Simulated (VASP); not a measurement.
Crystal: ScAl2N3.

```
Sc Al N
1.0
     3.53889    0.00000    0.00000
    -1.76944    3.06477    0.00000
     0.00000    0.00000    7.29542
Sc Al N
1 2 3
Direct
  0.00000 0.00000 0.00000
  0.00000 0.00000 0.71535
  0.00000 0.00000 0.28465
  0.33333 0.66667 0.00000
  0.66667 0.33333 0.00000
  0.00000 0.00000 0.50000
```

The cell was generated, and may not be a known phase.

| Property | Result |
| --- | --- |
| Program | VASP 6.6.1 |
| Task | relaxation of cell and atoms |
| Functional | PBE |
| Potentials or basis | VASP PAW PBE potentials, release 64 (Sc_sv, Al, N) |
| Cutoff | 600 eV |
| k mesh | 4 × 4 × 2 |
| Occupations | gaussian, width 0.15 eV |
| Spin | no spin polarisation |

At the start: pressure 48.7 GPa; volume 13.19 Å³/atom.

Q: How do energy, volume and symmetry change on relaxing?

A: Over 9 steps the energy falls by 983.7 meV/atom and the volume is 19.65 Å³/atom (+49.0 %); space group P6/mmm (No. 191, to 0.1 Å) before and after.

Step by step:
```tsv
step	energy change (eV)	largest force (eV/Å)	pressure (GPa)	volume (Å³)
1	0.0000	1.2856	48.65	79.13
2	-3.9764	3.5072	-9.37	132.07
3	-4.9427	3.9919	1.31	108.88
4	-5.8480	0.2794	0.44	115.88
5	-5.8501	0.0301	0.55	116.21
6	-5.8871	0.2930	-0.60	117.83
7	-5.8909	0.4159	-1.13	118.66
8	-5.8995	0.2466	0.30	117.52
9	-5.9021	0.0297	-0.18	117.89
```

Final structure:
```xyz
6
Lattice="3.8144 0.0000 0.0000 -1.9072 3.3034 0.0000 0.0000 0.0000 9.3558" Properties=species:S:1:pos:R:3 pbc="T T T"
Sc    0.0000    0.0000    0.0000
Al    0.0000    0.0000    6.3898
Al    0.0000    0.0000    2.9660
N     0.0000    2.2023    0.0000
N     1.9072    1.1011    0.0000
N     0.0000    0.0000    4.6779
```

Caveat: the k points lie up to 0.48 Å⁻¹ apart in the final cell, too coarse for converged energies and pressures of a metal; the volume moved by over 15 % at a fixed basis, so the end points are rough.

Run time: the PBE cell relaxation behind this (6 atoms in its input) took 3.4 min on one MPI rank of Intel Xeon (Emerald Rapids). Command: `mpirun -np 1 vasp_std > vasp.out`. The host was shared, so the time is rough.
